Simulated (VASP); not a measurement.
Input of a VASP 6.6.1 run:

INCAR

```
PREC = Accurate
ENCUT = 520
EDIFF = 1E-6
ISMEAR = -1
SIGMA = 0.01
LREAL = Auto
LASPH = T
NELM = 120
ALGO = Normal
ISIF = 2
LWAVE = F
LCHARG = T
GGA = PE
LELF = T
LVHAR = T
NBANDS = 157
GGA_COMPAT = F
```

The input KPOINTS:

```
regular mesh
0
Gamma
  1 1 1
```

Contents of POSCAR:

```
MgGa15N15
1.0
    6.4372426900      0.0000000000      0.0000000000
   -3.2186213500      5.5748157000      0.0000000000
    0.0000000000      0.0000000000     10.4870679900
Ga N Mg
15 15 1
Direct
    0.3330678154      0.1664636196      0.2461575535
    0.1634297769      0.3297592421      0.4989027443
    0.3345668582      0.1671945855      0.7517755208
    0.1654876268      0.3324861484      0.9997971797
    0.3338847426      0.6668659916      0.2497761054
    0.1633850934      0.8333864741      0.4989242947
    0.3318901720      0.6658501733      0.7477440794
    0.1654858897      0.8328167692      0.9997997543
    0.8327832270      0.1630218915      0.2504661935
    0.8304603059      0.1668756512      0.7508991081
    0.6661165770      0.3329593479      0.9987843132
    0.8327892069      0.6695957680      0.2504658120
    0.6715973564      0.8357047570      0.5011784042
    0.8304491567      0.6634063257      0.7509028269
    0.6649581142      0.8323817772      0.9991347448
    0.1676335042      0.3327749472      0.1872796097
    0.3308661032      0.1653355106      0.9390860257
    0.1659581086      0.3309639456      0.6847392433
    0.3339447534      0.6668968447      0.4370692556
    0.1676411386      0.8347122578      0.1872831378
    0.3291141228      0.6644666298      0.9354315247
    0.1659447912      0.8347962068      0.6847483974
    0.8387839694      0.1587925140      0.4345400454
    0.6656994022      0.3327681308      0.1889672120
    0.8341388784      0.1668022855      0.9388223676
    0.6639960439      0.3319090889      0.6983747037
    0.8387701166      0.6797822931      0.4345439549
    0.6633417240      0.8315826477      0.1845927767
    0.8341277965      0.6671325475      0.9388232258
    0.6654979219      0.8326678853      0.6878807315
    0.6698886989      0.3348437151      0.5010326056
```

Potentials or basis: VASP PAW PBE potentials, release 64 (Ga_d, N, Mg).

Run with:

```bash
$ cat potpaw_PBE.64/Ga_d/POTCAR potpaw_PBE.64/N/POTCAR potpaw_PBE.64/Mg/POTCAR > POTCAR
$ mpirun -np 1 vasp_gam > vasp.out
```

(1) Predict the pressure.

(2) Predict the largest force.

(3) What does it give for the band gap on the k mesh?

Results:

(1) 1.8 GPa.

(2) 0.018 eV/Å.

(3) 2.19 eV.

Caveat: the k points lie up to 1.13 Å⁻¹ apart.

Run time: the PBE single point behind this (31 atoms in its input) took 2.7 min on one MPI rank of Intel Xeon 8481C. The host was shared with other jobs.
